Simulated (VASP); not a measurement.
# WSe2 in VASP: further runs

The runs below take WSe2 through single point, with PBE+D3(BJ).

All numbers are computed with VASP 6.6.1; they aren't measurements. Logs are shortened: lines on timing, memory, paths and dates and some standing lists are left out, and cuts for length are marked.

### Step 1. The cell of the first run

The cell holds a slab with vacuum, 6 atoms: a = 3.244 Å, b = 3.244 Å, c = 24.456 Å, α = 90.00°, β = 90.00°, γ = 120.00°.

### Step 2. Single point, PBE+D3(BJ)

File INCAR:

```
PREC = Accurate
ENCUT = 400
EDIFF = 1E-6
ISMEAR = 0
SIGMA = 0.1
LREAL = F
LASPH = T
NELM = 120
ALGO = Normal
ISIF = 2
LWAVE = F
LCHARG = F
LDIPOL = T
IDIPOL = 3
DIPOL = 0.5 0.5 0.400
GGA = PE
IVDW = 12
NBANDS = 35
GGA_COMPAT = F
NELMDL = -8
```

File KPOINTS:

```
Automatic mesh
0
Gamma
  12 12 1
```

File POSCAR:

```
WSe2
1.0
    3.2437854549      0.0000000000      0.0000000000
   -1.6218927274      2.8092006084      0.0000000000
    0.0000000000      0.0000000000     24.4564927163
W Se
2 4
Direct
    0.0000000000      0.0000000000      0.2551111172
   -0.3333333333      0.3333333333      0.5449419789
    0.3333333333      0.6666666667      0.3262220160
    0.6666666667      0.3333333333      0.1840002184
    0.0000000000      1.0000000000      0.6160528777
    0.3333333333      0.6666666667      0.4738310801
```

Potentials or basis: VASP PAW PBE potentials, release 64 (W_sv, Se).

On the command line:

```
$ cat potpaw_PBE.64/W_sv/POTCAR potpaw_PBE.64/Se/POTCAR > POTCAR
$ mpirun -np 1 vasp_std > vasp.out
```

OUTCAR:

```text
PREC = Accurate
   ENCUT = 400
   EDIFF = 1E-6
   ISMEAR = 0
   LREAL = F
   LASPH = T
   NELM = 120
   ISIF = 2
   GGA = PE
   IVDW = 12
   NELMDL = -8
 IVDW          = 12

 ion  position               nearest neighbor table
   1  0.000  0.000  0.255-   3 2.56   4 2.56   4 2.56   3 2.56   4 2.56   3 2.56
   2  0.667  0.333  0.545-   5 2.56   6 2.56   6 2.56   5 2.56   5 2.56   6 2.56
   3  0.333  0.667  0.326-   1 2.56   1 2.56   1 2.56
   4  0.667  0.333  0.184-   1 2.56   1 2.56   1 2.56
   5  0.000  0.000  0.616-   2 2.56   2 2.56   2 2.56
   6  0.333  0.667  0.474-   2 2.56   2 2.56   2 2.56

  LATTYP: Found a hexagonal cell.
 ALAT       =     3.2437854549
 C/A-ratio  =     7.5394914541

  Lattice vectors:

 A1 = (   3.2437854549,   0.0000000000,   0.0000000000)
 A2 = (  -1.6218927274,   2.8092006084,   0.0000000000)
 A3 = (   0.0000000000,   0.0000000000,  24.4564927163)

Analysis of symmetry for initial positions (statically):
=====================================================================
 Subroutine PRICEL returns:
 Original cell was already a primitive cell.

 Routine SETGRP: Setting up the symmetry group for a
 hexagonal supercell.

 Subroutine GETGRP returns: Found 12 space group operations
 (whereof  6 operations were pure point group operations)
 out of a pool of 24 trial point group operations.

The static configuration has the point symmetry C_3v.
 The point group associated with its full space group is D_3d.

Analysis of symmetry for dynamics (positions and initial velocities):
=====================================================================
 Subroutine PRICEL returns:
 Original cell was already a primitive cell.

 Routine SETGRP: Setting up the symmetry group for a
 hexagonal supercell.

 Subroutine GETGRP returns: Found 12 space group operations
 (whereof  6 operations were pure point group operations)
 out of a pool of 24 trial point group operations.

The dynamic configuration has the point symmetry C_3v.
 The point group associated with its full space group is D_3d.

 Subroutine INISYM returns: Found 12 space group operations
 (whereof  6 operations are pure point group operations),
 and found     1 'primitive' translations

----------------------------------------------------------------------------------------

                                     Primitive cell

  volume of cell :     222.8584

  direct lattice vectors                    reciprocal lattice vectors
     3.243785455  0.000000000  0.000000000     0.308281794  0.177986577  0.000000000
    -1.621892727  2.809200608  0.000000000     0.000000000  0.355973154  0.000000000
[... 100 lines left out ...]
   EMIN   =  10.00;   EMAX   =-10.00  energy-range for DOS
   EFERMI =   0.00;   METHOD = LEGACY
   ISMEAR =     0;   SIGMA  =   0.10  broadening in eV -4-tet -1-fermi 0-gaus
   EFERMI_NEDOS =   21; number of points for ismear=-14 and -15
   IALGO  =     38    algorithm
   IMIX   =      4    mixing-type and parameters
     AMIX     =   0.40;   BMIX     =  1.00
     AMIX_MAG =   1.60;   BMIX_MAG =  1.00
  volume/ion in A,a.u.               =      37.14       250.65
  Fermi-wavevector in a.u.,A,eV,Ry     =   1.007859  1.904577 13.820511  1.015779
  Thomas-Fermi vector in A             =   2.140690
   LORBIT       =      0    0 simple, 1 ext, 2 COOP (PROOUT), +10 PAW based schemes
   GGA     = PE    functional components
   LHFCALC =     F    Hartree Fock is set to
   AEXX    =    0.0000 exact exchange contribution
   IVDW    =    12    specifies the selected vdW correction
   LEPSILON=     F    determine dielectric tensor
   LRPA    =     F    only Hartree local field effects (RPA)
 non-spin polarized calculation
 Gauss-broadening in eV      SIGMA  =   0.10
  energy-cutoff  :      400.00
  volume of cell :      222.86
 maximum number of plane-waves:      4073
 NGX is ok and might be reduce to    24
   NGX = 11   NGY = 11   NGZ = 79

 dipolmoment           0.000000      0.000000      0.000000 electrons x Angstroem

 number of electron      52.0000003 magnetization

 dipolmoment           0.000000      0.000000     -0.000000 electrons x Angstroem

 Free energy of the ion-electron system (eV)
  ---------------------------------------------------
  ext. energy  EPLUGINS =         0.00000000
  ---------------------------------------------------
  free energy    TOTEN  =       -41.64208311 eV

  energy without entropy =      -41.63161474  energy(sigma->0) =      -41.63684892

 E-fermi :   1.6979     XC(G=0):  -6.3622

 val. band max:        1.6819955200   @ k =   0.2500   0.2500   0.0000
 cond. band min:       1.7570735715   @ k =   0.2500   0.2500   0.0000
 fundamental gap:      0.0750780515
 Fermi energy:         1.6978755236

 k-point     1 :       0.0000    0.0000    0.0000
  band No.  band energies     occupation
      1     -73.0885      2.00000
      2     -73.0885      2.00000
      3     -37.2827      2.00000
      4     -37.2827      2.00000
      5     -37.2119      2.00000
      6     -37.2119      2.00000
[... 711 lines left out ...]
     34       5.3100      0.00000
     35       6.4808      0.00000

------------------------ aborting loop because EDIFF is reached ----------------------------------------

 vacuum level on the upper side and lower side of the slab       (xc-potential included)        -0.121        -0.121

 Edisp (eV)   -2.33344

 E8    (eV) :    -1.0729

  FORCE on cell =-STRESS in cart. coord.  units (eV):
  Direction    XX          YY          ZZ          XY          YZ          ZX
  --------------------------------------------------------------------------------------
  -------------------------------------------------------------------------------------
  Total       0.01284     0.01284    -0.17858     0.00000    -0.00000    -0.00000
  in kB       0.09231     0.09231    -1.28386     0.00000    -0.00000    -0.00000
  external pressure =       -0.37 kB  Pullay stress =        0.00 kB

 VOLUME and BASIS-vectors are now :
 -----------------------------------------------------------------------------
  energy-cutoff  :      400.00
  volume of cell :      222.86
      direct lattice vectors                 reciprocal lattice vectors
     3.243785455  0.000000000  0.000000000     0.308281794  0.177986577  0.000000000
    -1.621892727  2.809200608  0.000000000     0.000000000  0.355973154  0.000000000
     0.000000000  0.000000000 24.456492716     0.000000000  0.000000000  0.040888937

 POSITION                                       TOTAL-FORCE (eV/Angst)
 -----------------------------------------------------------------------------------
      0.00000      0.00000      6.23912        -0.000000      0.000000      0.022607
      1.62189      0.93640     13.32737         0.000000      0.000000     -0.022607
     -0.00000      1.87280      7.97825        -0.000000     -0.000000      0.046505
      1.62189      0.93640      4.50000         0.000000     -0.000000     -0.021533
      0.00000      0.00000     15.06649        -0.000000      0.000000      0.021533
     -0.00000      1.87280     11.58825        -0.000000      0.000000     -0.046505
 -----------------------------------------------------------------------------------
    total drift:                               -0.000000      0.000000      0.000008

  FREE ENERGIE OF THE ION-ELECTRON SYSTEM (eV)
  ---------------------------------------------------
  free  energy   TOTEN  =       -43.9755190080 eV

  energy  without entropy=      -43.9650506428  energy(sigma->0) =      -43.97028483

 vacuum level on the upper side and lower side of the slab         5.961         5.961
```

OSZICAR:

```text
N       E                     dE             d eps       ncg     rms          rms(c)
DAV:   1     0.409041795798E+03    0.40904E+03   -0.24683E+04  1602   0.108E+03
DAV:   2    -0.152954969715E+02   -0.42434E+03   -0.41312E+03  1644   0.300E+02
DAV:   3    -0.428071418744E+02   -0.27512E+02   -0.27099E+02  1649   0.740E+01
[... 16 lines left out ...]
DAV:  20    -0.416419932379E+02   -0.54139E-04   -0.49162E-06  1300   0.529E-03    0.434E-03
DAV:  21    -0.416420296811E+02   -0.36443E-04   -0.12011E-06  1207   0.315E-03    0.273E-03
DAV:  22    -0.416420726358E+02   -0.42955E-04   -0.18925E-06  1161   0.276E-03    0.137E-03
DAV:  23    -0.416420791083E+02   -0.64725E-05   -0.19176E-07  1030   0.112E-03    0.336E-04
DAV:  24    -0.416420827610E+02   -0.36527E-05   -0.23900E-07  1049   0.974E-04    0.209E-04
DAV:  25    -0.416420831053E+02   -0.34425E-06   -0.22850E-08   956   0.449E-04
   1 F= -.43975519E+02 E0= -.43970285E+02  d E =-.104684E-01
```

Wall time 1.8 min (1 thread of Intel Xeon 8481C, shared host); peak memory 0.34 GiB.

What came out:

* Free energy: -43.9755 eV
* Largest force: 0.047 eV/Å
* Band gap on the k mesh: zero (bands 26 and 27 overlap by 0.41 eV)
* Dispersion energy per atom: -0.389 eV

Forces in eV/Å, atoms in the order of the input:
```
W    0.000  0.000  0.023
W    0.000  0.000 -0.023
Se   0.000  0.000  0.047
Se   0.000  0.000 -0.022
Se   0.000  0.000  0.022
Se   0.000  0.000 -0.047
```

Caveat: spin-orbit coupling is left out, which moves the levels of the heavy elements.

### Step 3. Single point, PBE+D3(BJ) (layers slid over each other)

File INCAR:

```
  PREC = Accurate
  ENCUT = 400
  EDIFF = 1E-6
  ISMEAR = 0
  SIGMA = 0.1
  LREAL = F
  LASPH = T
  NELM = 120
  ALGO = Normal
  ISIF = 2
  LWAVE = F
  LCHARG = F
  LDIPOL = T
  IDIPOL = 3
  DIPOL = 0.5 0.5 0.408
  GGA = PE
  IVDW = 12
  NBANDS = 35
  GGA_COMPAT = F
  NELMDL = -8
```

KPOINTS is that of step 2.

File POSCAR:

```
WSe2
1.0
    3.2437854549      0.0000000000      0.0000000000
   -1.6218927274      2.8092006084      0.0000000000
    0.0000000000      0.0000000000     24.4564927163
W Se
2 4
Direct
    0.0000000000      0.0000000000      0.2551111172
    0.3333333333     -0.3333333333      0.5612975538
    0.3333333333      0.6666666667      0.3262220160
    0.6666666667      0.3333333333      0.1840002184
    0.6666666667      0.3333333333      0.6324084527
    1.0000000000      0.0000000000      0.4901866550
```

Potentials or basis: VASP PAW PBE potentials, release 64 (W_sv, Se).

On the command line:

```
$ cat potpaw_PBE.64/W_sv/POTCAR potpaw_PBE.64/Se/POTCAR > POTCAR
$ mpirun -np 1 vasp_std > vasp.out
```

OUTCAR:

```text
PREC = Accurate
   ENCUT = 400
   EDIFF = 1E-6
   ISMEAR = 0
   LREAL = F
   LASPH = T
   NELM = 120
   ISIF = 2
   GGA = PE
   IVDW = 12
   NELMDL = -8
 IVDW          = 12

 ion  position               nearest neighbor table
   1  0.000  0.000  0.255-   3 2.56   4 2.56   4 2.56   3 2.56   4 2.56   3 2.56
   2  0.333  0.667  0.561-   6 2.56   6 2.56   6 2.56   5 2.56   5 2.56   5 2.56
   3  0.333  0.667  0.326-   1 2.56   1 2.56   1 2.56
   4  0.667  0.333  0.184-   1 2.56   1 2.56   1 2.56
   5  0.667  0.333  0.632-   2 2.56   2 2.56   2 2.56
   6  0.000  0.000  0.490-   2 2.56   2 2.56   2 2.56

  LATTYP: Found a hexagonal cell.
 ALAT       =     3.2437854549
[... 932 lines left out ...]
  Total      -0.01876    -0.01876    -0.59574    -0.00000     0.00000     0.00000
  in kB      -0.13487    -0.13487    -4.28294    -0.00000     0.00000     0.00000
  external pressure =       -1.52 kB  Pullay stress =        0.00 kB

 VOLUME and BASIS-vectors are now :
 -----------------------------------------------------------------------------
  energy-cutoff  :      400.00
  volume of cell :      222.86
      direct lattice vectors                 reciprocal lattice vectors
     3.243785455  0.000000000  0.000000000     0.308281794  0.177986577  0.000000000
    -1.621892727  2.809200608  0.000000000     0.000000000  0.355973154  0.000000000
     0.000000000  0.000000000 24.456492716     0.000000000  0.000000000  0.040888937

 POSITION                                       TOTAL-FORCE (eV/Angst)
 -----------------------------------------------------------------------------------
      0.00000      0.00000      6.23912        -0.000000     -0.000000      0.031454
     -0.00000      1.87280     13.72737         0.000000      0.000000     -0.031454
     -0.00000      1.87280      7.97825         0.000000      0.000000      0.152934
      1.62189      0.93640      4.50000         0.000000      0.000000     -0.030827
      1.62189      0.93640     15.46649        -0.000000      0.000000      0.030827
      0.00000      0.00000     11.98825        -0.000000      0.000000     -0.152934
 -----------------------------------------------------------------------------------
    total drift:                                0.000000      0.000000      0.000188

  FREE ENERGIE OF THE ION-ELECTRON SYSTEM (eV)
  ---------------------------------------------------
  free  energy   TOTEN  =       -43.9503829068 eV

  energy  without entropy=      -43.9396667638  energy(sigma->0) =      -43.94502484

 vacuum level on the upper side and lower side of the slab         5.934         5.935
```

OSZICAR:

```text
N       E                     dE             d eps       ncg     rms          rms(c)
DAV:   1     0.411091257084E+03    0.41109E+03   -0.24597E+04  1602   0.108E+03
DAV:   2    -0.149019587442E+02   -0.42599E+03   -0.41371E+03  1654   0.301E+02
DAV:   3    -0.428451030217E+02   -0.27943E+02   -0.27554E+02  1620   0.744E+01
[... 17 lines left out ...]
DAV:  21    -0.416787310017E+02   -0.45893E-04   -0.28238E-06  1252   0.565E-03    0.237E-03
DAV:  22    -0.416787702362E+02   -0.39234E-04   -0.25237E-06  1122   0.462E-03    0.737E-04
DAV:  23    -0.416787798054E+02   -0.95693E-05   -0.60650E-07  1063   0.262E-03    0.562E-04
DAV:  24    -0.416787818186E+02   -0.20132E-05   -0.14446E-07   967   0.142E-03    0.366E-04
DAV:  25    -0.416787827198E+02   -0.90121E-06   -0.78634E-08   923   0.821E-04
   1 F= -.43950383E+02 E0= -.43945025E+02  d E =-.107161E-01
```

It took 2.1 min on 1 thread of Intel Xeon 8481C, shared host; peak memory 0.34 GiB.

What came out:

```
Free energy                : -43.9504 eV
Largest force              : 0.153 eV/Å
Band gap on the k mesh     : zero (bands 26 and 27 overlap by 0.41 eV)
Dispersion energy per atom : -0.379 eV
```

Forces in eV/Å, atoms in the order of the input:
```
W    0.000  0.000  0.031
W    0.000  0.000 -0.031
Se   0.000  0.000  0.153
Se   0.000  0.000 -0.031
Se   0.000  0.000  0.031
Se   0.000  0.000 -0.153
```

Levels at points of the mesh, in eV from the Fermi level:
| k point | band 24 | band 25 | band 26 | band 27 | band 28 | band 29 |
| --- | --- | --- | --- | --- | --- | --- |
| (0.00, 0.00, 0.00) | -0.58 | -0.58 | -0.58 | 0.43 | 0.43 | 0.44 |
| (0.50, 0.00, 0.00) | -2.37 | -1.33 | -1.31 | 1.72 | 1.72 | 1.93 |

Caveat: the cell differs from its parent crystal (layers slid over each other); spin-orbit coupling is left out, which moves the levels of the heavy elements.

### Step 4. Single point, PBE+D3(BJ)

File INCAR:

```
PREC = Accurate
ENCUT = 400
EDIFF = 1E-6
ISMEAR = 0
SIGMA = 0.1
LREAL = F
LASPH = T
NELM = 120
ALGO = Normal
ISIF = 2
LWAVE = F
LCHARG = F
LDIPOL = T
IDIPOL = 3
DIPOL = 0.5 0.5 0.394
GGA = PE
IVDW = 12
NBANDS = 35
GGA_COMPAT = F
NELMDL = -8
```

KPOINTS is that of step 3.

File POSCAR:

```
WSe2
1.0
    3.2437854549      0.0000000000      0.0000000000
   -1.6218927274      2.8092006084      0.0000000000
    0.0000000000      0.0000000000     24.4564927163
W Se
2 4
Direct
    0.0000000000      0.0000000000      0.2551111172
   -0.3333333333      0.3333333333      0.5334930764
    0.3333333333      0.6666666667      0.3262220160
    0.6666666667      0.3333333333      0.1840002184
    0.0000000000      1.0000000000      0.6046039752
    0.3333333333      0.6666666667      0.4623821776
```

On the command line:

```
$ cat potpaw_PBE.64/W_sv/POTCAR potpaw_PBE.64/Se/POTCAR > POTCAR
$ mpirun -np 1 vasp_std > vasp.out
```

Run time: 2.6 min. Hardware: 1 thread of Intel Xeon 8481C, shared host; peak memory 0.34 GiB.

The run converged. Its results:

```
Free energy                : -43.9680 eV
Largest force              : 0.119 eV/Å
Band gap on the k mesh     : zero (bands 26 and 27 overlap by 0.41 eV)
Dispersion energy per atom : -0.398 eV
```

Forces on the atoms (eV/Å):
```
W    0.000  0.000  0.005
W    0.000  0.000 -0.005
Se   0.000  0.000 -0.119
Se   0.000  0.000 -0.014
Se   0.000  0.000  0.014
Se   0.000  0.000  0.119
```

Levels at points of the mesh, in eV from the Fermi level:
```csv
k point,band 24,band 25,band 26,band 27,band 28,band 29
"(0.00, 0.00, 0.00)",-0.55,-0.55,-0.55,0.40,0.40,0.50
"(0.50, 0.00, 0.00)",-2.18,-1.36,-1.26,1.76,1.76,1.79
```

Caveat: spin-orbit coupling is left out, which moves the levels of the heavy elements.

### Step 5. Single point, PBE+D3(BJ)

File INCAR:

```
  ALGO = Normal
  DIPOL = 0.5 0.5 0.389
  EDIFF = 1E-6
  ENCUT = 400
  GGA = PE
  GGA_COMPAT = F
  IDIPOL = 3
  ISIF = 2
  ISMEAR = 0
  IVDW = 12
  LASPH = T
  LCHARG = T
  LDIPOL = T
  LELF = T
  LREAL = F
  LVACPOTAV = T
  LVHAR = T
  LWAVE = F
  NBANDS = 35
  NELM = 120
  NELMDL = -8
  PREC = Accurate
  SIGMA = 0.1
```

File KPOINTS:

```
k-points
0
Gamma
  12 12 1
```

File POSCAR:

```
WSe2
1.0
    3.2437854549      0.0000000000      0.0000000000
   -1.6218927274      2.8092006084      0.0000000000
    0.0000000000      0.0000000000     24.4564927163
W Se
2 4
Direct
    0.0000000000      0.0000000000      0.2551111172
   -0.3333333333      0.3333333333      0.5232708420
    0.3333333333      0.6666666667      0.3262220160
    0.6666666667      0.3333333333      0.1840002184
    0.0000000000      1.0000000000      0.5943817409
    0.3333333333      0.6666666667      0.4521599432
```

On the command line:

```
$ cat potpaw_PBE.64/W_sv/POTCAR potpaw_PBE.64/Se/POTCAR > POTCAR
$ mpirun -np 1 vasp_std > vasp.out
```

Run time: 1.7 min. Hardware: 1 thread of Intel Xeon 8481C, shared host; peak memory 0.34 GiB.

It converged, with:

- Free energy: -43.8972 eV
- Largest force: 0.439 eV/Å
- Band gap on the k mesh: zero (bands 26 and 27 overlap by 0.40 eV)
- Dispersion energy per atom: -0.407 eV

Forces in eV/Å, atoms in the order of the input:
```
W    0.000  0.000 -0.029
W    0.000  0.000  0.029
Se   0.000  0.000 -0.439
Se   0.000  0.000 -0.010
Se   0.000  0.000  0.010
Se   0.000  0.000  0.439
```

Levels at points of the mesh, in eV from the Fermi level:
```
           k point  band 22  band 23  band 24  band 25  band 26  band 27  band 28  band 29  band 30  band 31
(0.00, 0.00, 0.00)    -0.74    -0.54    -0.54    -0.53    -0.53     0.36     0.36     0.53     0.53     3.41
(0.50, 0.00, 0.00)    -2.70    -2.44    -2.02    -1.39    -1.22     1.73     1.78     1.78     2.17     3.40
```

Caveat: spin-orbit coupling is left out, which moves the levels of the heavy elements.

### Step 6. Summary

| cell | gap on the mesh (eV) | largest force (eV/Å) |
| --- | --- | --- |
| as given, atomic positions A | none | 0.05 |
| as given, atomic positions B | none | 0.15 |
| as given, atomic positions C | none | 0.12 |
| as given, atomic positions D | none | 0.44 |

Alike in all rows: task single point; level PBE+D3(BJ); potentials or basis VASP PAW PBE potentials, release 64 (W_sv, Se); no spin polarisation; k mesh 12 × 12 × 1; cutoff (eV) 400; smearing gaussian 0.1 eV.

Caveats: spin-orbit coupling is left out, which moves the levels of the heavy elements.

Absolute energies hang on the potentials; compare differences alone.

The gap in the log of VASP goes by the Fermi energy; the results here count the filled bands.